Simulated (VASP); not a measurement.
Write the native input for VASP 6.6.1 that does the following.

* Task: single point
* Functional: PBE
* Potentials or basis: VASP PAW PBE potentials, release 64 (Ti_sv, Al)
* Cutoff: 520 eV
* k mesh: 16 × 16 × 16
* Occupations: fermi-dirac, width 0.15 eV
* Spin: no spin polarisation
* Dipole correction: no
* Further INCAR settings: ALGO = Fast; EDIFF = 1e-07; NBANDS = 18

The structure of TiAl3 lies in POSCAR:

```
TiAl3
1.0
   -1.9259696063      1.9259696063      4.3007649855
    1.9259696063     -1.9259696063      4.3007649855
    1.9259696063      1.9259696063     -4.3007649855
Ti Al
1 3
Direct
    0.0000000000      0.0000000000      0.0000000000
    0.5000000000      0.5000000000      0.0000000000
    0.7500000000      0.2500000000      0.5000000000
    0.2500000000      0.7500000000      0.5000000000
```

One way to write it, as run:

INCAR

```
ALGO     = Fast           # electronic algorithm
EDIFF    = 1E-7           # SCF threshold, eV
ENCUT    = 520            # plane-wave cutoff, eV
GGA      = PE             # functional
ISIF     = 2              # what is computed and relaxed
ISMEAR   = -1             # smearing method
LASPH    = T              # aspherical terms in the spheres
LCHARG   = F              # write CHGCAR
LREAL    = F              # projectors in reciprocal space
LWAVE    = F              # write WAVECAR
NBANDS   = 18             # bands
NELM     = 80             # most SCF steps
PREC     = Accurate       # precision mode
SIGMA    = 0.15           # smearing width, eV
```

KPOINTS

```
k-points
0
Gamma
  16 16 16
```

Potentials or basis: VASP PAW PBE potentials, release 64 (Ti_sv, Al).

The run is started by

```console
$ cat potpaw_PBE.64/Ti_sv/POTCAR potpaw_PBE.64/Al/POTCAR > POTCAR
$ mpirun -np 1 vasp_std > vasp.out
```

It gave:

| Property | Result |
| --- | --- |
| Pressure | 0.0 GPa |
| Band gap on the k mesh | zero (an odd number of electrons rules out a gap without spin polarisation) |

It took 31 min on 1 thread of AMD EPYC 7R13 Processor (Zen 3), on a shared host, peak memory 0.51 GiB.
